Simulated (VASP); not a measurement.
# Si (I4_1/amd) in VASP: single point with r2SCAN

Aim: the single point of Si with r2SCAN.

All numbers are computed with VASP 6.6.1; they aren't measurements. Logs are shortened: lines on timing, memory, paths and dates and some standing lists are left out, and cuts for length are marked.

### 1 The cell of the first run

Symmetry: I4_1/amd, No. 141, tetragonal system. The conventional cell has a = 5.043 Å, b = 5.043 Å, c = 2.777 Å, α = 90.00°, β = 90.00°, γ = 90.00°. Si (site symmetry -4m2) has 10 Si at 2.62 to 3.27 Å within 3.4 Å.

### 2 Single point, r2SCAN (strain +0.050 along x and y, +0.050 along z)

POSCAR

```
Si
1.0
   -2.5212610577      2.5212610577      1.3884901682
    2.5212610577     -2.5212610577      1.3884901682
    2.5212610577      2.5212610577     -1.3884901682
Si
2
Direct
    0.2500000000      0.7500000000      0.5000000000
    0.5000000000      0.5000000000      0.0000000000
```

INCAR.step1

```
  PREC = Accurate
  ENCUT = 520
  ISMEAR = 0
  SIGMA = 0.15
  LREAL = False
  LASPH = True
  NELM = 80
  NBANDS = 11
  GGA = PE
  ALGO = Normal
  EDIFF = 1E-4
  LWAVE = True
  LCHARG = False
```

INCAR.step2

```
  PREC = Accurate
  ENCUT = 520
  EDIFF = 1E-6
  ISMEAR = 0
  SIGMA = 0.15
  LREAL = False
  LASPH = True
  NELM = 80
  ALGO = Normal
  ISIF = 2
  LWAVE = False
  LCHARG = False
  METAGGA = R2SCAN
  LMIXTAU = True
  NBANDS = 11
  ISTART = 1
```

KPOINTS

```
Automatic mesh
0
Gamma
  26 26 26
```

Potentials or basis: VASP PAW PBE potentials, release 64 (Si).

Started as:

```sh
$ cat potpaw_PBE.64/Si/POTCAR > POTCAR
$ cp INCAR.step1 INCAR
$ mpirun -np 1 vasp_std > vasp.out
$ cp INCAR.step2 INCAR
$ mpirun -np 1 vasp_std > vasp.out
```

OUTCAR:

```text
PREC = Accurate
   ENCUT = 520
   EDIFF = 1E-6
   ISMEAR = 0
   LREAL = False
   LASPH = True
   NELM = 80
   ISIF = 2
   METAGGA = R2SCAN
   ISTART = 1

 ion  position               nearest neighbor table
   1  0.250  0.750  0.500-   2 2.62   2 2.62   2 2.62   2 2.62
   2  0.500  0.500  0.000-   1 2.62   1 2.62   1 2.62   1 2.62

  LATTYP: Found a body centered tetragonal cell.
 ALAT       =     5.0425221154
 C/A-ratio  =     0.5507125746

  Lattice vectors:

 A1 = (  -2.5212610577,   2.5212610577,   1.3884901682)
 A2 = (   2.5212610577,  -2.5212610577,   1.3884901682)
 A3 = (   2.5212610577,   2.5212610577,  -1.3884901682)

Analysis of symmetry for initial positions (statically):
=====================================================================
 Subroutine PRICEL returns:
 Original cell was already a primitive cell.

 Routine SETGRP: Setting up the symmetry group for a
 body centered tetragonal supercell.

 Subroutine GETGRP returns: Found 16 space group operations
 (whereof  8 operations were pure point group operations)
 out of a pool of 16 trial point group operations.

The static configuration has the point symmetry D_2d.
 The point group associated with its full space group is D_4h.

Analysis of symmetry for dynamics (positions and initial velocities):
=====================================================================
 Subroutine PRICEL returns:
 Original cell was already a primitive cell.

 Routine SETGRP: Setting up the symmetry group for a
 body centered tetragonal supercell.

 Subroutine GETGRP returns: Found 16 space group operations
 (whereof  8 operations were pure point group operations)
 out of a pool of 16 trial point group operations.

The dynamic configuration has the point symmetry D_2d.
 The point group associated with its full space group is D_4h.

 Subroutine INISYM returns: Found 16 space group operations
 (whereof  8 operations are pure point group operations),
 and found     1 'primitive' translations

----------------------------------------------------------------------------------------

                                     Primitive cell

  volume of cell :      35.3052

  direct lattice vectors                    reciprocal lattice vectors
    -2.521261058  2.521261058  1.388490168     0.000000000  0.198313458  0.360103378
     2.521261058 -2.521261058  1.388490168     0.198313458  0.000000000  0.360103378
     2.521261058  2.521261058 -1.388490168     0.198313458  0.198313458  0.000000000

  length of vectors
     3.826410797  3.826410797  3.826410797     0.411099344  0.411099344  0.280457583

  position of ions in fractional coordinates (direct lattice)
     0.250000000  0.750000000  0.500000000
     0.500000000  0.500000000  0.000000000

  ion indices of the primitive-cell ions
   primitive index   ion index
                 1           1
                 2           2

----------------------------------------------------------------------------------------

 KPOINTS: Automatic mesh

Automatic generation of k-mesh.
 Grid dimensions read from file:
 generate k-points for:   26   26   26

 Generating k-lattice:

  Cartesian coordinates                     Fractional coordinates (reciprocal lattice)
     0.000000000  0.007627441  0.013850130     0.038461538  0.000000000 -0.000000000
     0.007627441  0.000000000  0.013850130     0.000000000  0.038461538 -0.000000000
     0.007627441  0.007627441  0.000000000     0.000000000  0.000000000  0.038461538

  Length of vectors
     0.015811513  0.015811513  0.010786830

  Shift w.r.t. Gamma in fractional coordinates (k-lattice)
     0.000000000  0.000000000  0.000000000

 Subroutine IBZKPT returns following result:
 ===========================================

 Found   1330 irreducible k-points:

 Following reciprocal coordinates:
            Coordinates               Weight
  0.000000  0.000000  0.000000      1.000000
  0.038462 -0.000000  0.000000      8.000000
  0.076923 -0.000000  0.000000      8.000000
  0.115385  0.000000 -0.000000      8.000000
  0.153846  0.000000  0.000000      8.000000
  0.192308 -0.000000  0.000000      8.000000
[... 16 lines left out ...]
  0.346154  0.038462 -0.000000     16.000000
  0.384615  0.038462  0.000000     16.000000
 [... further k-points ...]
   k-points           NKPTS =   1330   k-points in BZ     NKDIM =   1330   number of bands    NBANDS=     11
   number of dos      NEDOS =    301   number of ions     NIONS =      2
   total plane-waves  NPLWV =  21952
   dimension x,y,z NGX =    28 NGY =   28 NGZ =   28
   dimension x,y,z NGXF=    56 NGYF=   56 NGZF=   56
   ions per type =               2
   NGX,Y,Z   is equivalent  to a cutoff of  12.17, 12.17, 12.17 a.u.
   NGXF,Y,Z  is equivalent  to a cutoff of  24.33, 24.33, 24.33 a.u.
 SYSTEM =  unknown system
   PREC   = accura    normal or accurate (medium, high low for compatibility)
   ISTART =      1    job   : 0-new  1-cont  2-samecut
   ICHARG =      0    charge: 1-file 2-atom 10-const
   ISPIN  =      1    spin polarized calculation?
   LNONCOLLINEAR =      F non collinear calculations
   LSORBIT =      F    spin-orbit coupling
   LASPH  =      T    aspherical Exc in radial PAW
   ENCUT  =  520.0 eV  38.22 Ry    6.18 a.u.   7.11  7.11  7.11*2*pi/ulx,y,z
   NELM   =     80;   NELMIN=  2; NELMDL=  0     # of ELM steps
   EDIFF  = 0.1E-05   stopping-criterion for ELM
   LREAL  =      F    real-space projection
[... 7 lines left out ...]
   TEBEG  =    0.0;   TEEND  =   0.0 temperature during run
   PSTRESS=    0.0 pullay stress
   NELECT =       8.0000    total number of electrons
   NUPDOWN=      -1.0000    fix difference up-down
   EMIN   =  10.00;   EMAX   =-10.00  energy-range for DOS
   EFERMI =   0.00;   METHOD = LEGACY
   ISMEAR =     0;   SIGMA  =   0.15  broadening in eV -4-tet -1-fermi 0-gaus
   EFERMI_NEDOS =   21; number of points for ismear=-14 and -15
   IALGO  =     38    algorithm
   IMIX   =      4    mixing-type and parameters
     AMIX     =   0.40;   BMIX     =  1.00
     AMIX_MAG =   1.60;   BMIX_MAG =  1.00
  volume/ion in A,a.u.               =      17.65       119.13
  Fermi-wavevector in a.u.,A,eV,Ry     =   0.998065  1.886069 13.553213  0.996133
  Thomas-Fermi vector in A             =   2.130263
   LORBIT       =      0    0 simple, 1 ext, 2 COOP (PROOUT), +10 PAW based schemes
   METAGGA = R2SCAN    functional components
   LHFCALC =     F    Hartree Fock is set to
   AEXX    =    0.0000 exact exchange contribution
   IVDW    =     0    specifies the selected vdW correction
   LEPSILON=     F    determine dielectric tensor
   LRPA    =     F    only Hartree local field effects (RPA)
 non-spin polarized calculation
 Gauss-broadening in eV      SIGMA  =   0.15
  energy-cutoff  :      520.00
  volume of cell :       35.31
 maximum number of plane-waves:       972
   NGX = 15   NGY = 15   NGZ = 15

 number of electron       8.0000001 magnetization

 Free energy of the ion-electron system (eV)
  ---------------------------------------------------
  ext. energy  EPLUGINS =         0.00000000
  ---------------------------------------------------
  free energy    TOTEN  =       -16.47977011 eV

  energy without entropy =      -16.47152256  energy(sigma->0) =      -16.47564634

 E-fermi :   7.3884     XC(G=0): -10.8548

 val. band max:        7.3851632066   @ k =  -0.3462  -0.4615   0.2308
 cond. band min:       7.3954383510   @ k =   0.5000   0.4231   0.0385
 fundamental gap:      0.0102751444
 Fermi energy:         7.3883801960

 k-point     1 :       0.0000    0.0000    0.0000
  band No.  band energies     occupation
      1      -5.8144      2.00000
      2       4.8019      2.00000
      3       5.0061      2.00000
      4       5.0061      2.00000
      5       9.8957      0.00000
      6      14.7730      0.00000
      7      15.5632      0.00000
      8      15.5632      0.00000
      9      15.9223      0.00000
     10      17.7106      0.00000
     11      17.7429      0.00000

 k-point     2 :       0.0385   -0.0000    0.0000
  band No.  band energies     occupation
      1      -5.7766      2.00000
      2       4.4929      2.00000
      3       4.9972      2.00000
      4       5.3813      2.00000
      5       9.9734      0.00000
      6      14.4207      0.00000
      7      15.3870      0.00000
      8      15.5375      0.00000
      9      15.5988      0.00000
     10      17.5314      0.00000
     11      18.2237      0.00000

 k-point     3 :       0.0769   -0.0000    0.0000
  band No.  band energies     occupation
      1      -5.6632      2.00000
      2       4.1674      2.00000
      3       4.9748      2.00000
      4       5.9037      2.00000
      5      10.2013      0.00000
      6      13.6804      0.00000
      7      14.3852      0.00000
      8      15.3486      0.00000
      9      15.4374      0.00000
     10      17.3152      0.00000
     11      18.9616      0.00000

 k-point     4 :       0.1154    0.0000   -0.0000
  band No.  band energies     occupation
      1      -5.4744      2.00000
      2       3.9068      2.00000
      3       4.9499      2.00000
      4       6.4870      2.00000
      5      10.5642      0.00000
      6      12.7376      0.00000
      7      13.2878      0.00000
      8      14.8290      0.00000
      9      15.1969      0.00000
     10      17.0433      0.00000
     11      18.7453      0.00000
[... 239 lines left out ...]
 k-point    22 :       0.3077    0.0385    0.0000
  band No.  band energies     occupation
      1      -2.9309      2.00000
      2       3.7949      2.00000
      3       5.3812      2.00000
      4       5.7285      2.00000
      5       7.7429      0.00083
      6      10.6238      0.00000
      7      10.7308      0.00000
      8      12.5511      0.00000
      9      14.3667      0.00000
     10      15.0067      0.00000
     11      19.0738      0.00000

 k-point    23 :       0.3462    0.0385   -0.0000
  band No.  band energies     occupation
      1      -2.2568      2.00000
      2       3.5024      2.00000
      3       4.8550      2.00000
      4       5.7440      2.00000
      5       7.0356      1.99912
      6      10.0923      0.00000
      7      11.1721      0.00000
      8      12.5810      0.00000
      9      14.3402      0.00000
     10      15.9855      0.00000
     11      19.5744      0.00000

 k-point    24 :       0.3846    0.0385    0.0000
  band No.  band energies     occupation
      1      -1.5262      2.00000
      2       2.7138      2.00000
      3       4.8536      2.00000
      4       5.7833      2.00000
      5       6.4527      2.00000
      6       9.6362      0.00000
      7      11.3233      0.00000
      8      12.8034      0.00000
      9      14.6168      0.00000
     10      17.0466      0.00000
     11      20.0471      0.00000

 [... further k-points ...]
[... 5 lines left out ...]
  --------------------------------------------------------------------------------------
  -------------------------------------------------------------------------------------
  Total       -2.7537635     -2.7537635     -2.3040459      0.0000000     -0.0000000      0.0000000
  in kB     -124.9679901   -124.9679901   -104.5594448      0.0000000     -0.0000000      0.0000000
  external PRESSURE =    -118.1651417 kB  Pullay stress =       0.0000000 kB

 VOLUME and BASIS-vectors are now :
 -----------------------------------------------------------------------------
  energy-cutoff  :      520.00
  volume of cell :       35.31
      direct lattice vectors                 reciprocal lattice vectors
    -2.521261058  2.521261058  1.388490168     0.000000000  0.198313458  0.360103378
     2.521261058 -2.521261058  1.388490168     0.198313458  0.000000000  0.360103378
     2.521261058  2.521261058 -1.388490168     0.198313458  0.198313458  0.000000000

 POSITION                                       TOTAL-FORCE (eV/Angst)
 -----------------------------------------------------------------------------------
      2.52126      0.00000      0.69425         0.000000     -0.000000     -0.000000
      0.00000      0.00000      1.38849        -0.000000      0.000000      0.000000
 -----------------------------------------------------------------------------------
    total drift:                                0.000000      0.000000      0.000000

  FREE ENERGIE OF THE ION-ELECTRON SYSTEM (eV)
  ---------------------------------------------------
  free  energy   TOTEN  =       -16.4797701146 eV

  energy  without entropy=      -16.4715225641  energy(sigma->0) =      -16.47564634
```

Run time: 13 min. Hardware: 1 thread of AMD EPYC 9R45 (Zen 5), shared host; peak memory 0.46 GiB.

What came out:

| Quantity | Value |
| --- | --- |
| Free energy | -16.4798 eV |
| Pressure | -11.8 GPa |
| Band gap on the k mesh | zero (bands 4 and 5 overlap by 5.77 eV) |

Stress tensor (GPa, compression positive):
```
-12.50   0.00   0.00
  0.00 -12.50   0.00
  0.00   0.00 -10.46
```

Levels at points of the mesh, in eV from the Fermi level:
```tsv
k point	band 1	band 2	band 3	band 4	band 5	band 6	band 7	band 8
(0.00, 0.00, 0.00)	-13.20	-2.59	-2.38	-2.38	2.51	7.38	8.17	8.17
(0.50, 0.00, 0.00)	-7.52	-6.32	-2.05	-1.83	-1.57	1.82	4.12	5.38
(0.50, 0.50, 0.00)	-10.28	-10.28	0.34	0.34	2.49	2.49	7.89	7.89
(0.50, 0.50, 0.50)	-8.28	-8.28	-6.14	-6.14	5.74	5.74	11.74	11.74
```

Caveat: the cell differs from its parent crystal (strain +0.050 along x and y, +0.050 along z); the cell stands under tension; the PAW data sets were made with another functional, which shifts forces and pressure a little.
